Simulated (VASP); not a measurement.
# GeH3 in VASP: single point with PBE+D3(BJ)

Aim: the single point of GeH3 with PBE+D3(BJ).

Everything below comes from runs of VASP 6.6.1. Logs are shortened: lines on timing, memory, paths and dates and some standing lists are left out, and cuts for length are marked.

### Step 1. The cell of the first run

The cell holds a molecule in a box, 4 atoms: a = 15.000 Å, b = 15.500 Å, c = 16.000 Å, α = 90.00°, β = 90.00°, γ = 90.00°.

### Step 2. Single point, PBE+D3(BJ), collinear spin

Input file INCAR:

```
PREC     = Accurate       # precision mode
ENCUT    = 410            # plane-wave cutoff, eV
EDIFF    = 1E-6           # SCF threshold, eV
ISMEAR   = 0              # smearing method
SIGMA    = 0.005          # smearing width, eV
LREAL    = False          # projectors in reciprocal space
LASPH    = True           # aspherical terms in the spheres
NELM     = 200            # most SCF steps
ALGO     = Normal         # electronic algorithm
ISIF     = 2              # what is computed and relaxed
LWAVE    = False          # write WAVECAR
LCHARG   = False          # write CHGCAR
ISPIN    = 2              # spin polarisation
MAGMOM   = 1 0 0 0        # initial moments
LORBIT   = 11             # projections on sites
GGA      = PE             # functional
IVDW     = 12             # dispersion correction
ISYM     = 0            
NBANDS   = 20             # bands
GGA_COMPAT= False        
NELMDL   = -8
```

Input file KPOINTS:

```
regular mesh
0
Gamma
  1 1 1
```

Input file POSCAR:

```
GeH3
1.0
   15.0000000000      0.0000000000      0.0000000000
    0.0000000000     15.5000000000      0.0000000000
    0.0000000000      0.0000000000     16.0000000000
Ge H
1 3
Direct
    0.4997910004      0.5003652912      0.4777214537
    0.5980153031      0.4993512674      0.5065250736
    0.4516016024      0.5821702224      0.5091527387
    0.4505920940      0.4181132190      0.5066007341
```

Potentials or basis: VASP PAW PBE potentials, release 64 (Ge_d, H).

Launch:

```sh
> cat potpaw_PBE.64/Ge_d/POTCAR potpaw_PBE.64/H/POTCAR > POTCAR
> mpirun -np 1 vasp_gam > vasp.out
```

OUTCAR:

```text
PREC = Accurate
   ENCUT = 410
   EDIFF = 1E-6
   ISMEAR = 0
   LREAL = False
   LASPH = True
   NELM = 200
   ISIF = 2
   ISPIN = 2
   LORBIT = 11
   GGA = PE
   IVDW = 12
   ISYM = 0
   NELMDL = -8
 IVDW          = 12

 ion  position               nearest neighbor table
   1  0.500  0.500  0.478-   3 1.54   2 1.54   4 1.54
   2  0.598  0.499  0.507-   1 1.54
   3  0.452  0.582  0.509-   1 1.54
   4  0.451  0.418  0.507-   1 1.54

IMPORTANT INFORMATION: All symmetrisations will be switched off!
NOSYMM: (Re-)initialisation of all symmetry stuff for point group C_1.

----------------------------------------------------------------------------------------

                                     Primitive cell

  volume of cell :    3720.0000

  direct lattice vectors                    reciprocal lattice vectors
    15.000000000  0.000000000  0.000000000     0.066666667  0.000000000  0.000000000
     0.000000000 15.500000000  0.000000000     0.000000000  0.064516129  0.000000000
     0.000000000  0.000000000 16.000000000     0.000000000  0.000000000  0.062500000

  length of vectors
    15.000000000 15.500000000 16.000000000     0.066666667  0.064516129  0.062500000

  position of ions in fractional coordinates (direct lattice)
     0.499791000  0.500365291  0.477721454
     0.598015303  0.499351267  0.506525074
     0.451601602  0.582170222  0.509152739
     0.450592094  0.418113219  0.506600734

  ion indices of the primitive-cell ions
   primitive index   ion index
                 1           1
                 2           2
                 3           3
                 4           4

----------------------------------------------------------------------------------------

 KPOINTS: regular mesh

Automatic generation of k-mesh.
 Grid dimensions read from file:
 generate k-points for:    1    1    1

 Generating k-lattice:

  Cartesian coordinates                     Fractional coordinates (reciprocal lattice)
     0.066666667  0.000000000  0.000000000     1.000000000  0.000000000  0.000000000
     0.000000000  0.064516129  0.000000000     0.000000000  1.000000000  0.000000000
     0.000000000  0.000000000  0.062500000     0.000000000  0.000000000  1.000000000

  Length of vectors
     0.066666667  0.064516129  0.062500000

  Shift w.r.t. Gamma in fractional coordinates (k-lattice)
     0.000000000  0.000000000  0.000000000

 Subroutine IBZKPT returns following result:
 ===========================================

 Found      1 irreducible k-points:

 Following reciprocal coordinates:
            Coordinates               Weight
  0.000000  0.000000  0.000000      1.000000
   k-points           NKPTS =      1   k-points in BZ     NKDIM =      1   number of bands    NBANDS=     20
   number of dos      NEDOS =    301   number of ions     NIONS =      4
   total plane-waves  NPLWV = ******
   dimension x,y,z NGX =   100 NGY =  108 NGZ =  108
   dimension x,y,z NGXF=   200 NGYF=  216 NGZF=  216
   ions per type =               1   3
   NGX,Y,Z   is equivalent  to a cutoff of  11.08, 11.58, 11.22 a.u.
   NGXF,Y,Z  is equivalent  to a cutoff of  22.17, 23.17, 22.44 a.u.
 SYSTEM =  unknown system
   PREC   = accura    normal or accurate (medium, high low for compatibility)
   ISTART =      0    job   : 0-new  1-cont  2-samecut
   ICHARG =      2    charge: 1-file 2-atom 10-const
   ISPIN  =      2    spin polarized calculation?
   LNONCOLLINEAR =      F non collinear calculations
   LSORBIT =      F    spin-orbit coupling
   LASPH  =      T    aspherical Exc in radial PAW
   ENCUT  =  410.0 eV  30.13 Ry    5.49 a.u.  24.77 25.59 26.42*2*pi/ulx,y,z
   NELM   =    200;   NELMIN=  2; NELMDL= -8     # of ELM steps
   EDIFF  = 0.1E-05   stopping-criterion for ELM
   LREAL  =      F    real-space projection
   EDIFFG = 0.1E-04   stopping-criterion for IOM
   NSW    =      0    number of steps for IOM
   IBRION =     -1    ionic relax: 0-MD 1-quasi-New 2-CG
   NFREE  =      0    steps in history (QN), initial steepest desc. (CG)
   ISIF   =      2    stress and relaxation
   ISYM   =      0    0-nonsym 1-usesym 2-fastsym
   POTIM  = 0.5000    time-step for ionic-motion
   TEBEG  =    0.0;   TEEND  =   0.0 temperature during run
   PSTRESS=    0.0 pullay stress
   NELECT =      17.0000    total number of electrons
   NUPDOWN=      -1.0000    fix difference up-down
   EMIN   =  10.00;   EMAX   =-10.00  energy-range for DOS
   EFERMI =   0.00;   METHOD = LEGACY
   ISMEAR =     0;   SIGMA  =   0.01  broadening in eV -4-tet -1-fermi 0-gaus
   EFERMI_NEDOS =   21; number of points for ismear=-14 and -15
   IALGO  =     38    algorithm
   IMIX   =      4    mixing-type and parameters
     AMIX     =   0.40;   BMIX     =  1.00
     AMIX_MAG =   1.60;   BMIX_MAG =  1.00
  volume/ion in A,a.u.               =     930.00      6275.95
  Fermi-wavevector in a.u.,A,eV,Ry     =   0.271671  0.513384  1.004181  0.073805
  Thomas-Fermi vector in A             =   1.111413
   LORBIT       =     11    0 simple, 1 ext, 2 COOP (PROOUT), +10 PAW based schemes
   GGA     = PE    functional components
   LHFCALC =     F    Hartree Fock is set to
   AEXX    =    0.0000 exact exchange contribution
   IVDW    =    12    specifies the selected vdW correction
   LEPSILON=     F    determine dielectric tensor
   LRPA    =     F    only Hartree local field effects (RPA)
 spin polarized calculation
 Gauss-broadening in eV      SIGMA  =   0.01
  energy-cutoff  :      410.00
  volume of cell :     3720.00
 maximum number of plane-waves:     35086
 NGX is ok and might be reduce to    98
   NGX = 49   NGY = 51   NGZ = 53

 number of electron      17.0000013 magnetization       0.9999999

 Free energy of the ion-electron system (eV)
  ---------------------------------------------------
  ext. energy  EPLUGINS =         0.00000000
  ---------------------------------------------------
  free energy    TOTEN  =       -12.70259988 eV

  energy without entropy =      -12.70259988  energy(sigma->0) =      -12.70259988

 E-fermi :  -5.0891     XC(G=0):  -0.2864

 val. band max:       -5.1786699927   @ k =   0.0000   0.0000   0.0000
 cond. band min:      -3.7476155661   @ k =   0.0000   0.0000   0.0000
 fundamental gap:      1.4310544267
 Fermi energy:        -5.0891331646

 spin component 1

 k-point     1 :       0.0000    0.0000    0.0000
  band No.  band energies     occupation
      1     -28.7804      1.00000
      2     -28.7561      1.00000
      3     -28.7560      1.00000
      4     -28.6432      1.00000
      5     -28.6431      1.00000
      6     -13.9272      1.00000
[... 12 lines left out ...]
     19       0.7311      0.00000
     20       0.8828      0.00000
 Fermi energy:        -5.0891331646

 spin component 2

 k-point     1 :       0.0000    0.0000    0.0000
  band No.  band energies     occupation
      1     -28.6590      1.00000
      2     -28.6590      1.00000
      3     -28.6411      1.00000
      4     -28.5938      1.00000
      5     -28.5937      1.00000
      6     -13.4526      1.00000
[... 12 lines left out ...]
     19       0.8755      0.00000
     20       1.0481      0.00000

------------------------ aborting loop because EDIFF is reached ----------------------------------------

 Edisp (eV)   -0.03615

 E8    (eV) :    -0.0121

  FORCE on cell =-STRESS in cart. coord.  units (eV):
  Direction    XX          YY          ZZ          XY          YZ          ZX
  --------------------------------------------------------------------------------------
  -------------------------------------------------------------------------------------
  Total      -0.25398    -0.24681    -0.20393    -0.00200    -0.00042     0.00134
  in kB      -0.10939    -0.10630    -0.08783    -0.00086    -0.00018     0.00058
  external pressure =       -0.10 kB  Pullay stress =        0.00 kB

 VOLUME and BASIS-vectors are now :
 -----------------------------------------------------------------------------
  energy-cutoff  :      410.00
  volume of cell :     3720.00
      direct lattice vectors                 reciprocal lattice vectors
    15.000000000  0.000000000  0.000000000     0.066666667  0.000000000  0.000000000
     0.000000000 15.500000000  0.000000000     0.000000000  0.064516129  0.000000000
     0.000000000  0.000000000 16.000000000     0.000000000  0.000000000  0.062500000

 POSITION                                       TOTAL-FORCE (eV/Angst)
 -----------------------------------------------------------------------------------
      7.49687      7.75566      7.64354        -0.001075     -0.000290      0.015198
      8.97023      7.73994      8.10440        -0.027468     -0.000608     -0.004408
      6.77402      9.02364      8.14644         0.013397     -0.020972     -0.005634
      6.75888      6.48075      8.10561         0.015146      0.021870     -0.005156
 -----------------------------------------------------------------------------------
    total drift:                                0.001036      0.000983     -0.002198

  FREE ENERGIE OF THE ION-ELECTRON SYSTEM (eV)
  ---------------------------------------------------
  free  energy   TOTEN  =       -12.7387515796 eV

  energy  without entropy=      -12.7387515796  energy(sigma->0) =      -12.73875158

 total charge

# of ion       s       p       d       tot
------------------------------------------
    1        1.101   1.336  10.045  12.482
    2        0.538   0.012   0.000   0.551
    3        0.538   0.013   0.000   0.551
    4        0.538   0.012   0.000   0.551
--------------------------------------------------
tot          2.716   1.373  10.045  14.134

 magnetization (x)

# of ion       s       p       d       tot
------------------------------------------
    1        0.063   0.337  -0.003   0.396
    2        0.013   0.001   0.000   0.014
    3        0.013   0.001   0.000   0.014
    4        0.013   0.001   0.000   0.014
--------------------------------------------------
tot          0.101   0.340  -0.003   0.438
```

Run time: 9.1 min. Hardware: 1 thread of Intel Xeon Platinum 8259CL at 2.50GHz (Skylake/Cascade Lake), shared host; peak memory 2.5 GiB.

Results:

```yaml
Free_energy: -12.7388 eV
Largest_force: 0.028 eV/Å
Gap_between_the_frontier_levels: 1.43 eV
Net_moment: 1.00 μB per cell
Site_moments: Ge +0.40; H +0.01 μB
Valence_electrons_inside_the_program's_atomic_spheres: Ge 12.48; H 0.55
Dispersion_energy_per_atom: -0.009 eV
```

Forces on the atoms (eV/Å):
```
Ge  -0.001  0.000  0.015
H   -0.027 -0.001 -0.004
H    0.013 -0.021 -0.006
H    0.015  0.022 -0.005
```

Levels at points of the mesh, in eV from the valence-band top:
Spin up:
| k point | band 5 | band 6 | band 7 | band 8 | band 9 | band 10 | band 11 | band 12 | band 13 | band 14 |
| --- | --- | --- | --- | --- | --- | --- | --- | --- | --- | --- |
| (0.00, 0.00, 0.00) | -23.46 | -8.75 | -3.31 | -3.31 | 0.00 | 4.38 | 5.28 | 5.29 | 5.30 | 5.54 |
Spin down:
| k point | band 6 | band 7 | band 8 | band 9 | band 10 | band 11 |
| --- | --- | --- | --- | --- | --- | --- |
| (0.00, 0.00, 0.00) | -8.27 | -3.09 | -3.09 | 1.43 | 4.60 | 5.36 |
